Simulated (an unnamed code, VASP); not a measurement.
Two plane-wave programs on NaYGaC6N6

```
Na Y Ga C N
1.0
     0.00000    5.27600    5.27600
     5.27600    0.00000    5.27600
     5.27600    5.27600    0.00000
Na Y Ga C N
1 1 1 6 6
Direct
  0.75000 0.75000 0.75000
  0.50000 0.50000 0.50000
  0.00000 0.00000 0.00000
  0.82032 0.17968 0.17968
  0.17968 0.17968 0.82032
  0.82032 0.17968 0.82032
  0.17968 0.82032 0.82032
  0.82032 0.82032 0.17968
  0.17968 0.82032 0.17968
  0.70944 0.29056 0.29056
  0.29056 0.29056 0.70944
  0.70944 0.29056 0.70944
  0.29056 0.70944 0.70944
  0.70944 0.70944 0.29056
  0.29056 0.70944 0.29056
```

Alike in both runs: task single point; functional PBE; k mesh 4 × 4 × 4; occupations gaussian, width 0.1 eV; no spin polarisation.

|  | VASP | unnamed code |
| --- | --- | --- |
| version | VASP 6.6.1 | unnamed code |
| potentials or method | VASP PAW PBE potentials, release 64 (Na_pv, Y_sv, Ga_d, C, N) | scalar-relativistic, plane waves, PAW |
| plane-wave cutoff (eV) | 520 | 420 |
| valence electrons in the cell | 85 | 87 |

```csv
,VASP,unnamed code,unnamed code less VASP
gap on the k mesh at the Fermi level (eV),none,none,-
pressure (GPa),14.2,13.9,-0.27
rms of the force components (eV/Å),0.915,1.098,+0.1830
```

Atom by atom the forces differ by 0.215 eV/Å (rms over components). A gap of «none» marks a metal or a gap that the smearing closes. With one functional, cell and mesh, what is left measures potentials, basis and numerics. VASP's potentials hold 85 valence electrons a cell and the unnamed code's 87, so a difference there can come from the potentials and not from the codes.

Noted on VASP's run: the standard files for N, O and F lose accuracy on very short bonds.

Cost of the runs:

- unnamed code: 12 s of wall time on 1 thread of an AMD EPYC 7R13 (Zen 3), started by `dft run input.yaml --threads 1 --pin off --max-ram 2560MiB --backend cpu --events-out ev --progress --plain --runs-dir out`.

Each time is that of a single run on a host shared with other jobs, which can slow it. A time includes anything else that the run computed. The unnamed code was a development build.
